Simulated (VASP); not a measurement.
**MgO: single point with LDA**

The system is MgO.

```
CELL_PARAMETERS angstrom
4.16071 0.00000 0.00000
0.00000 -4.16071 0.00000
0.00000 0.00000 -4.16071
ATOMIC_POSITIONS crystal
Mg 0.98233 0.01767 0.00000
Mg 0.50000 0.50000 0.00000
Mg 0.50000 0.00000 0.50000
Mg 0.00000 0.50000 0.50000
O 0.50000 0.00000 0.00000
O 0.00000 0.50000 0.00000
O 0.00000 0.00000 0.50000
O 0.50000 0.50000 0.50000
```

This cell differs from its parent crystal: atom 1 (Mg) moved by -0.104 Å along [1 1 0] and +0.000 Å along [0 0 1].

```yaml
Program: VASP 6.6.1
Task: single point
Functional: LDA
Potentials_or_basis: VASP PAW LDA potentials, release 64 (Mg_sv, O)
Cutoff: 840 eV
k_mesh: 6 × 6 × 6
Occupations: gaussian, width 0.05 eV
Spin: no spin polarisation
```

```json
{
  "Pressure": "0.8 GPa",
  "Largest force": "1.127 eV/Å",
  "Band gap on the k mesh": "5.03 eV"
}
```

Forces in eV/Å, atoms in the order of the input:
```
Mg   0.797  0.797  0.000
Mg  -0.203 -0.203  0.000
Mg  -0.200  0.061  0.000
Mg   0.061 -0.200  0.000
O   -0.260 -0.107  0.000
O   -0.107 -0.260  0.000
O   -0.111 -0.111  0.000
O    0.023  0.023  0.000
```

Stress tensor (GPa, compression positive):
```
 0.97 -0.02  0.00
-0.02  0.97  0.00
 0.00  0.00  0.46
```

Levels at points of the mesh, in eV from the valence-band top:
```
           k point  band 30  band 31  band 32  band 33  band 34  band 35
(0.00, 0.00, 0.00)     0.00     0.00     0.00     5.03     8.92     8.94
(0.50, 0.00, 0.00)    -0.79    -0.77    -0.77     8.30     8.37    10.91
(0.00, 0.00, 0.50)    -0.78    -0.78    -0.78     8.34     8.34    11.00
(0.50, 0.50, 0.00)    -0.71    -0.71    -0.70     9.60     9.67     9.68
(0.00, 0.50, 0.50)    -0.71    -0.71    -0.70     9.63     9.65     9.70
(0.50, 0.50, 0.50)    -0.71    -0.70    -0.70     7.96     7.97     7.97
```

Wall time 3.1 min on 1 thread of Intel(R) Xeon(R) Platinum 8259CL CPU @ 2.50GHz (Skylake/Cascade Lake), on a shared host, peak memory 0.35 GiB.

Caveat: the cell differs from its parent crystal (atom 1 (Mg) moved by -0.104 Å along [1 1 0] and +0.000 Å along [0 0 1]); forces of over 1 eV/Å act on the atoms, so gaps and moduli don't describe the material at rest.
